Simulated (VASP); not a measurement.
Set up this calculation in VASP 6.6.1, as the native input.

| Property | Result |
| --- | --- |
| Task | single point |
| Functional | PBE |
| Potentials or basis | VASP PAW PBE potentials, release 64 (La, B, Al, Ru_pv) |
| Cutoff | 420 eV |
| k mesh | 3 × 3 × 3 |
| Occupations | gaussian, width 0.1 eV |
| Spin | no spin polarisation |
| Dipole correction | no |
| Further INCAR settings | ALGO = Normal; EDIFF = 1e-06; NBANDS = 33 |

The structure of LaAl2BRu2 lies in POSCAR:

```
LaAl2BRu2
1.0
    4.6456970000      0.2151930000      0.0092950000
   -0.3508300000      4.4258170000     -0.1262880000
    0.2295730000     -0.0629840000      4.8930820000
La B Al Ru
1 1 2 2
Direct
    0.2304108380      0.0540330641      0.4514837599
    0.7764260824      0.2576099348      0.3125061389
    0.1838605800      0.3862484817      0.9865141365
    0.6493601162      0.6420008947      0.6170491741
    0.7855211879      0.7216686339      0.1434645217
    0.7189148214      0.1626603959      0.8451286414
```

The input as run:

INCAR

```
ALGO = Normal ; EDIFF = 1E-6
ENCUT = 420 ; GGA = PE
GGA_COMPAT = F ; ISIF = 2
ISMEAR = 0 ; LASPH = T
LCHARG = T ; LELF = T
LMAXMIX = 6 ; LREAL = F
LVHAR = T ; LWAVE = F
NBANDS = 33 ; NELM = 200
PREC = Accurate ; SIGMA = 0.1
```

KPOINTS

```
k-points
0
Gamma
  3 3 3
```

Potentials or basis: VASP PAW PBE potentials, release 64 (La, B, Al, Ru_pv).

Run with:

```console
$ cat potpaw_PBE.64/La/POTCAR potpaw_PBE.64/B/POTCAR potpaw_PBE.64/Al/POTCAR potpaw_PBE.64/Ru_pv/POTCAR > POTCAR
$ mpirun -np 1 vasp_std > vasp.out
```

Results of the run:

```
Pressure               : 5.5 GPa
Largest force          : 1.950 eV/Å
Band gap on the k mesh : zero (bands 24 and 25 overlap by 0.31 eV)
```

Caveat: the k points lie up to 0.47 Å⁻¹ apart; spin-orbit coupling is left out, which moves the levels of the heavy elements.

Run time: 38 s on 1 thread of Intel(R) Xeon(R) Processor (Emerald Rapids), with other jobs on the host, peak memory 0.2 GiB.
